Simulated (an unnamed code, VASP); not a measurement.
## HBr: VASP beside the unnamed code

The input INCAR:

```
ALGO = Normal
EDIFF = 1E-8
ENCUT = 520
GGA = PS
ISIF = 2
ISMEAR = -1
LASPH = T
LCHARG = F
LEFG = T
LREAL = F
LWAVE = F
NBANDS = 11
NELM = 100
PREC = Accurate
SIGMA = 0.02
```

Contents of KPOINTS:

```
k-points
0
Gamma
  9 9 9
```

POSCAR

```
HBr
1.0
    0.0000000000      3.8549733966      3.8560144851
    1.6714071272      0.0000000000      3.8560144851
    1.6714071272      3.8549733966      0.0000000000
H Br
1 1
Direct
    0.0000000000      0.0000000000      0.0000000000
    0.5000000000      0.5000000000      0.5000000000
```

Input for the unnamed code:

```yaml
crystal:
  lattice:
    - [0.0, 3.8549733966, 3.8560144851]
    - [1.6714071272, 0.0, 3.8560144851]
    - [1.6714071272, 3.8549733966, 0.0]
  atoms:
    - { symbol: H, position: [0.0, 0.0, 0.0] }
    - { symbol: Br, position: [0.5, 0.5, 0.5] }
kpoints:
  mp_grid: { grid: [9, 9, 9] }
scf:
  occupations: { method: fermi_dirac, width: 0.02 }
hamiltonian:
  xc: pbesol
  pseudopotentials: { kind: paw }
output:
  forces: true
  stress: true
  eigenvalues: true
  efg: { contact_densities: true }
  populations: true
```

Alike in both runs: task electric field gradients; functional PBEsol; k mesh 9 × 9 × 9; occupations fermi-dirac, width 0.02 eV; no spin polarisation.

```csv
,VASP,unnamed code
version,VASP 6.6.1,unnamed code
potentials or method,"VASP PAW PBE potentials, release 64 (H, Br)","PAW with the unnamed code's default frozen-core files, scalar-relativistic"
plane-wave cutoff (eV),520,420
valence electrons in the cell,8,8
```

The unnamed code gave:

* gap on the k mesh at the Fermi level (eV): 1.44
* pressure (GPa): 0.0
* size of Vzz on the site where it differs most (V/Å²): 685.3

Task: What did VASP give for the same quantities?

Result: gap on the k mesh at the Fermi level (eV): 1.44; pressure (GPa): 0.0; size of Vzz on the site where it differs most (V/Å²): 655.6.

VASP's potentials were made for PBE, not for PBEsol. With one functional, cell and mesh, what is left measures potentials, basis and numerics.

Run times:

|  | VASP | unnamed code |
| --- | --- | --- |
| wall time | not given | 4.9 s |
| run on | 1 core | 1 thread |
| processor | Intel Xeon Platinum 8488C (Sapphire Rapids) | Intel Xeon Platinum 8259CL (Skylake/Cascade Lake) |
| launch command | `mpirun -np 1 vasp_std > vasp.out` | `dft run input.yaml --threads 1 --pin off --max-ram 2048MiB --backend cpu --events-out ev --progress --plain --runs-dir out` |

Each run was timed once on a shared host, so it is rough. A time includes anything else that the run computed. The unnamed code was a development build.
